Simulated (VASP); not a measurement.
# ScSi7O16 (a cell with a defect) in VASP: a series of runs, part 2 of 2

VASP 6.6.1.

**3. Single point, PBE**

Contents of INCAR:

```
SYSTEM = ScSi7O16
PREC     = Accurate       ! precision mode
ENCUT    = 520            ! plane-wave cutoff, eV
EDIFF    = 1E-6           ! SCF threshold, eV
ISMEAR   = -1             ! smearing method
SIGMA    = 0.01           ! smearing width, eV
LREAL    = .FALSE.        ! projectors in reciprocal space
LASPH    = .TRUE.         ! aspherical terms in the spheres
NELM     = 120            ! most SCF steps
ALGO     = Normal         ! electronic algorithm
ISIF     = 2              ! what is computed and relaxed
LWAVE    = .FALSE.        ! write WAVECAR
LCHARG   = .TRUE.         ! write CHGCAR
GGA      = PE             ! functional
LELF     = .TRUE.         ! ELF
LVHAR    = .TRUE.       
NELECT   = 136.0        
NBANDS   = 86             ! bands
GGA_COMPAT= .FALSE.
```

Contents of KPOINTS:

```
Automatic mesh
0
G
  1 1 1
  0 0 0
```

Contents of POSCAR:

```
ScSi7O16
1.0
    0.0000000000      5.0813926894      7.0944098913
    5.0813926894      0.0000000000      7.0944098913
    5.0813926894      5.0813926894      0.0000000000
Si Sc O
7 1 16
Direct
    0.2551961234      0.2501078131      0.4451204415
    0.7474551681      0.7496098045      0.9490890220
    0.0485072094      0.6936477561      0.1478159903
    0.5908916295      0.1574133140      0.6052749883
    0.4118565186      0.8420095574      0.3523452443
    0.9540970573      0.3058092279      0.8889194355
    0.0012891543     -0.0004274931      0.3073024891
    0.5012075454      0.4999138920      0.7888671356
    0.1357335154      0.2178669798      0.6840424867
    0.5436339254      0.7769844809      0.1239470110
    0.4583577096      0.3206464547      0.7523747140
    0.9452691799      0.8666873328      0.2802672578
    0.4586694444      0.2234565763      0.4434683705
    0.8671971436      0.7821128525      1.0356599454
    0.2058740648      0.8451924744      0.4121031990
    0.7516033127      0.3339322977      0.8980340616
    0.0571860210      0.1320421566      0.0909342619
    0.5447782034      0.6781893000      0.5297256525
    0.3308077239      0.0789147069      0.3290335298
    0.9058243835      0.5208396277      0.8916684487
    0.2512229411      0.6657869507      0.9831809283
    0.7969261039      0.1541491245      0.4623279640
    0.0967173388      0.4782005846      0.3164441282
    0.6719963228      0.9201924630      0.7370526751
```

Potentials or basis: VASP PAW PBE potentials, release 64 (Si, Sc_sv, O).

Command:

```bash
cat potpaw_PBE.64/Si/POTCAR potpaw_PBE.64/Sc_sv/POTCAR potpaw_PBE.64/O/POTCAR > POTCAR
mpirun -np 1 vasp_gam > vasp.out
```

OUTCAR:

```text
SYSTEM = ScSi7O16
   PREC = Accurate
   ENCUT = 520
   EDIFF = 1E-6
   ISMEAR = -1
   LREAL = .FALSE.
   LASPH = .TRUE.
   NELM = 120
   ISIF = 2
   GGA = PE
   NELECT = 136.0

 ion  position               nearest neighbor table
   1  0.255  0.250  0.445-  23 1.62   9 1.62  19 1.62  13 1.63   4 3.07   5 3.12
   2  0.747  0.750  0.949-  20 1.62  14 1.62  24 1.62  10 1.63   5 3.07   4 3.12
   3  0.049  0.694  0.148-  21 1.59  14 1.63  12 1.64  23 1.64   7 3.05
   4  0.591  0.157  0.605-  11 1.59  24 1.64  13 1.64  22 1.65   7 2.98   1 3.07   2 3.12   8 3.25

   5  0.412  0.842  0.352-  18 1.59  19 1.64  10 1.64  15 1.65   7 2.98   2 3.07   1 3.12   8 3.25

   6  0.954  0.306  0.889-  16 1.59   9 1.63  17 1.64  20 1.64   7 3.05
   7  0.001  1.000  0.307-  17 1.62  12 1.62  15 1.63  22 1.63   4 2.98   5 2.98   3 3.05   6 3.05

   8  0.501  0.500  0.789-  16 1.94  21 1.95  18 1.96  11 1.96   5 3.25   4 3.25
   9  0.136  0.218  0.684-   1 1.62   6 1.63
  10  0.544  0.777  0.124-   2 1.63   5 1.64
  11  0.458  0.321  0.752-   4 1.59   8 1.96
  12  0.945  0.867  0.280-   7 1.62   3 1.64
  13  0.459  0.223  0.443-   1 1.63   4 1.64
  14  0.867  0.782  0.036-   2 1.62   3 1.63
[... 8 lines left out ...]
  23  0.097  0.478  0.316-   1 1.62   3 1.64
  24  0.672  0.920  0.737-   2 1.62   4 1.64

  LATTYP: Found a body centered tetragonal cell.
 ALAT       =     7.1861744571
 C/A-ratio  =     1.9744608021

  Lattice vectors:

 A1 = (  -5.0813926894,   0.0000000000,   7.0944098913)
 A2 = (   5.0813926894,   0.0000000000,   7.0944098913)
 A3 = (   0.0000000000,   5.0813926894,  -7.0944098913)

Analysis of symmetry for initial positions (statically):
=====================================================================
 Subroutine PRICEL returns:
 Original cell was already a primitive cell.

 Routine SETGRP: Setting up the symmetry group for a
 body centered tetragonal supercell.

 Subroutine GETGRP returns: Found  1 space group operations
 (whereof  1 operations were pure point group operations)
 out of a pool of 16 trial point group operations.

The static configuration has the point symmetry C_1 .

Analysis of symmetry for dynamics (positions and initial velocities):
=====================================================================
 Subroutine PRICEL returns:
 Original cell was already a primitive cell.

 Routine SETGRP: Setting up the symmetry group for a
 body centered tetragonal supercell.

 Subroutine GETGRP returns: Found  1 space group operations
 (whereof  1 operations were pure point group operations)
 out of a pool of 16 trial point group operations.

The dynamic configuration has the point symmetry C_1 .

 Subroutine INISYM returns: Found  1 space group operations
 (whereof  1 operations are pure point group operations),
 and found     1 'primitive' translations

----------------------------------------------------------------------------------------

                                     Primitive cell

  volume of cell :     366.3632

  direct lattice vectors                    reciprocal lattice vectors
     0.000000000  5.081392689  7.094409891    -0.098398221  0.098398221  0.070478025
     5.081392689  0.000000000  7.094409891     0.098398221 -0.098398221  0.070478025
     5.081392689  5.081392689  0.000000000     0.098398221  0.098398221 -0.070478025

  length of vectors
     8.726465686  8.726465686  7.186174457     0.155985806  0.155985806  0.155985806

[... 81 lines left out ...]
  0.000000  0.000000  0.000000      1.000000
   k-points           NKPTS =      1   k-points in BZ     NKDIM =      1   number of bands    NBANDS=     86
   number of dos      NEDOS =    301   number of ions     NIONS =     24
   total plane-waves  NPLWV = 264600
   dimension x,y,z NGX =    70 NGY =   70 NGZ =   54
   dimension x,y,z NGXF=   140 NGYF=  140 NGZF=  108
   ions per type =               7   1  16
   NGX,Y,Z   is equivalent  to a cutoff of  13.34, 13.34, 12.49 a.u.
   NGXF,Y,Z  is equivalent  to a cutoff of  26.67, 26.67, 24.98 a.u.
 SYSTEM =  ScSi7O16
   PREC   = accura    normal or accurate (medium, high low for compatibility)
   ISTART =      0    job   : 0-new  1-cont  2-samecut
   ICHARG =      2    charge: 1-file 2-atom 10-const
   ISPIN  =      1    spin polarized calculation?
   LNONCOLLINEAR =      F non collinear calculations
   LSORBIT =      F    spin-orbit coupling
   LASPH  =      T    aspherical Exc in radial PAW
   ENCUT  =  520.0 eV  38.22 Ry    6.18 a.u.  16.23 16.23 13.36*2*pi/ulx,y,z
   NELM   =    120;   NELMIN=  2; NELMDL= -5     # of ELM steps
   EDIFF  = 0.1E-05   stopping-criterion for ELM
   LREAL  =      F    real-space projection
   EDIFFG = 0.1E-04   stopping-criterion for IOM
   NSW    =      0    number of steps for IOM
   IBRION =     -1    ionic relax: 0-MD 1-quasi-New 2-CG
   NFREE  =      0    steps in history (QN), initial steepest desc. (CG)
   ISIF   =      2    stress and relaxation
   ISYM   =      2    0-nonsym 1-usesym 2-fastsym
   POTIM  = 0.5000    time-step for ionic-motion
   TEBEG  =    0.0;   TEEND  =   0.0 temperature during run
   PSTRESS=    0.0 pullay stress
   NELECT =     136.0000    total number of electrons
   NUPDOWN=      -1.0000    fix difference up-down
   EMIN   =  10.00;   EMAX   =-10.00  energy-range for DOS
   EFERMI =   0.00;   METHOD = LEGACY
   ISMEAR =    -1;   SIGMA  =   0.01  broadening in eV -4-tet -1-fermi 0-gaus
   EFERMI_NEDOS =   21; number of points for ismear=-14 and -15
   IALGO  =     38    algorithm
   IMIX   =      4    mixing-type and parameters
     AMIX     =   0.40;   BMIX     =  1.00
     AMIX_MAG =   1.60;   BMIX_MAG =  1.00
  volume/ion in A,a.u.               =      15.27       103.01
  Fermi-wavevector in a.u.,A,eV,Ry     =   1.176568  2.223392 18.834727  1.384313
  Thomas-Fermi vector in A             =   2.312930
   LORBIT       =      0    0 simple, 1 ext, 2 COOP (PROOUT), +10 PAW based schemes
   GGA     = PE    functional components
   LHFCALC =     F    Hartree Fock is set to
   AEXX    =    0.0000 exact exchange contribution
   IVDW    =     0    specifies the selected vdW correction
   LEPSILON=     F    determine dielectric tensor
   LRPA    =     F    only Hartree local field effects (RPA)
 non-spin polarized calculation
  energy-cutoff  :      520.00
  volume of cell :      366.36
 maximum number of plane-waves:      4932
 NGX is ok and might be reduce to    70

 number of electron     136.0000005 magnetization

 Free energy of the ion-electron system (eV)
  ---------------------------------------------------
  ext. energy  EPLUGINS =         0.00000000
  ---------------------------------------------------
  free energy    TOTEN  =      -188.97868848 eV

  energy without entropy =     -188.97868848  energy(sigma->0) =     -188.97868848

 E-fermi :   0.1351     XC(G=0):  -8.3030

 val. band max:       -0.1351279232   @ k =   0.0000   0.0000   0.0000
 cond. band min:       5.1789097327   @ k =   0.0000   0.0000   0.0000
 fundamental gap:      5.3140376560
 Fermi energy:         0.1350969121

 k-point     1 :       0.0000    0.0000    0.0000
  band No.  band energies     occupation
      1     -46.4842      2.00000
      2     -25.3081      2.00000
      3     -25.2993      2.00000
      4     -25.2979      2.00000
      5     -19.5975      2.00000
      6     -18.8592      2.00000
[... 72 lines left out ...]
     79       8.8419      0.00000
     80       8.9510      0.00000
 [bands above 80 left out]

------------------------ aborting loop because EDIFF is reached ----------------------------------------

  FORCE on cell =-STRESS in cart. coord.  units (eV):
  Direction    XX          YY          ZZ          XY          YZ          ZX
  --------------------------------------------------------------------------------------
  -------------------------------------------------------------------------------------
  Total       11.0483936     11.0175590     10.9028223     -0.0265883      0.2540173     -0.3245606
  in kB       48.3167743     48.1819285     47.6801623     -0.1162758      1.1108673     -1.4193665
  external PRESSURE =      48.0596217 kB  Pullay stress =       0.0000000 kB

 VOLUME and BASIS-vectors are now :
 -----------------------------------------------------------------------------
  energy-cutoff  :      520.00
  volume of cell :      366.36
      direct lattice vectors                 reciprocal lattice vectors
     0.000000000  5.081392689  7.094409891    -0.098398221  0.098398221  0.070478025
     5.081392689  0.000000000  7.094409891     0.098398221 -0.098398221  0.070478025
     5.081392689  5.081392689  0.000000000     0.098398221  0.098398221 -0.070478025

 POSITION                                       TOTAL-FORCE (eV/Angst)
 -----------------------------------------------------------------------------------
      3.53273      3.55858      3.58483        -0.022222     -0.030303     -0.004782
      8.63176      8.62081     10.62079        -0.026936     -0.008982      0.010062
      4.27581      0.99760      5.26515         0.039998     -0.039463     -0.047573
      3.87552      6.07819      5.30878        -0.054616     -0.034834      0.005645
      6.06899      3.88321      8.89544        -0.033657     -0.059525     -0.009216
      6.07089      9.36509      8.93829        -0.032833      0.047426      0.052253
[... 16 lines left out ...]
      4.03790      2.09944      4.07870        -0.004192      0.011968      0.011434
      8.42111      7.15993     11.29564         0.007306      0.019217     -0.006010
 -----------------------------------------------------------------------------------
    total drift:                               -0.000507      0.000655      0.000464

  FREE ENERGIE OF THE ION-ELECTRON SYSTEM (eV)
  ---------------------------------------------------
  free  energy   TOTEN  =      -188.9786884813 eV

  energy  without entropy=     -188.9786884813  energy(sigma->0) =     -188.97868848
```

It took 3.1 min on 1 thread of Intel Xeon 8481C, shared host; peak memory 0.56 GiB.

What came out:

```yaml
Free_energy: -188.9787 eV
Largest_force: 0.078 eV/Å
```

Forces in eV/Å, atoms in the order of the input:
```
Si  -0.022 -0.030 -0.005
Si  -0.027 -0.009  0.010
Si   0.040 -0.039 -0.048
Si  -0.055 -0.035  0.006
Si  -0.034 -0.060 -0.009
Si  -0.033  0.047  0.052
Si   0.017  0.020 -0.008
Sc   0.023  0.020 -0.009
O    0.032  0.006 -0.010
O    0.041  0.013  0.001
O    0.010 -0.020 -0.013
O   -0.011 -0.006  0.009
O    0.008  0.032 -0.007
O    0.010  0.035  0.007
O    0.007 -0.004  0.024
O    0.002  0.003 -0.018
O    0.002 -0.008 -0.001
O   -0.018  0.012  0.012
O    0.018  0.004  0.015
O    0.004 -0.013 -0.004
O   -0.006 -0.005  0.012
O   -0.014  0.005 -0.022
O   -0.004  0.012  0.011
O    0.007  0.019 -0.006
```

Caveat: the k points lie up to 0.98 Å⁻¹ apart, too coarse for converged energies, forces and pressures; the cell carries a net charge on a neutralising background, which shifts energy and pressure; the cell is charged against a uniform background, so pressure and absolute levels hang on convention.

**4. Single point, PBE**

Contents of INCAR:

```
PREC = Accurate ; ENCUT = 520
EDIFF = 1E-6 ; ISMEAR = -1
SIGMA = 0.01 ; LREAL = False
LASPH = True ; NELM = 120
ALGO = Normal ; ISIF = 2
LWAVE = False ; LCHARG = True
GGA = PE ; LELF = True
LVHAR = True ; NBANDS = 86
NELECT = 134.0 ; GGA_COMPAT = False
```

Contents of KPOINTS:

```
Automatic mesh
0
Gamma
  2 2 2
  0.5 0.5 0.5
```

Contents of POSCAR:

```
ScSi7O16
1.0
    0.0000000000      5.0813926894      7.0944098913
    5.0813926894      0.0000000000      7.0944098913
    5.0813926894      5.0813926894      0.0000000000
Si Sc O
7 1 16
Direct
    0.2509125462      0.2521955228      0.4440516394
    0.7550673021      0.7450685694      0.9467028778
    0.0441199560      0.6952349228      0.1526252025
    0.5865064355      0.1563531267      0.6077120248
    0.4119092483      0.8448631419      0.3510302792
    0.9586200761      0.3055501254      0.8870669941
   -0.0014834665      0.0012422641      0.3107243171
    0.5012317485      0.4970193797      0.7931698096
    0.1341866727      0.2102332490      0.6828477823
    0.5660847848      0.7543884359      0.1383740460
    0.4494333234      0.3237271602      0.7543888877
    0.9425177245      0.8695388410      0.2807402381
    0.4479421021      0.2346392116      0.4473516102
    0.8778869788      0.7839670501      1.0200279197
    0.2096561792      0.8454361778      0.4056556094
    0.7563342846      0.3294594889      0.8957027063
    0.0466475168      0.1440451591      0.0988180664
    0.5369731501      0.6872911800      0.5386343405
    0.3394556390      0.0785718855      0.3226789029
    0.9110017572      0.5239972002      0.8746528404
    0.2568315286      0.6576996901      0.9954137227
    0.7965173396      0.1468744480      0.4746920293
    0.0887729856      0.4796236416      0.3171736930
    0.6517023442      0.9266222804      0.7496663451
```

Command:

```bash
cat potpaw_PBE.64/Si/POTCAR potpaw_PBE.64/Sc_sv/POTCAR potpaw_PBE.64/O/POTCAR > POTCAR
mpirun -np 1 vasp_std > vasp.out
```

Run time: 38 min. Hardware: 1 thread of Oxide Virtual Turin-like, shared host; peak memory 0.79 GiB.

Results (log left out):

| Item | Value |
| --- | --- |
| Free energy | -188.2398 eV |
| Largest force | 0.187 eV/Å |

Forces on the atoms (eV/Å):
```
Si   0.076 -0.069 -0.046
Si   0.079 -0.069 -0.027
Si   0.009 -0.003 -0.084
Si  -0.068  0.053  0.064
Si  -0.073  0.002 -0.072
Si  -0.121  0.138  0.040
Si   0.109  0.070  0.062
Sc   0.022 -0.055  0.020
O   -0.002  0.041  0.071
O   -0.037 -0.079  0.040
O    0.085  0.042 -0.018
O   -0.052 -0.014  0.037
O   -0.088 -0.054 -0.035
O   -0.019  0.012 -0.037
O    0.035  0.021  0.020
O    0.054  0.036 -0.011
O   -0.062 -0.101 -0.043
O    0.013  0.085  0.012
O   -0.030 -0.010 -0.019
O   -0.027  0.002 -0.054
O    0.054  0.002  0.028
O    0.008 -0.043 -0.064
O    0.022  0.012  0.058
O    0.014 -0.019  0.058
```

Levels at points of the mesh, in eV from the Fermi level:
```csv
k point,band 64,band 65,band 66,band 67,band 68,band 69,band 70,band 71
"(0.25, 0.25, 0.25)",-0.26,-0.19,-0.07,-0.01,0.09,6.27,6.44,6.52
```

Caveat: the cell carries a net charge on a neutralising background, which shifts energy and pressure; the cell is charged against a uniform background, so pressure and absolute levels hang on convention.
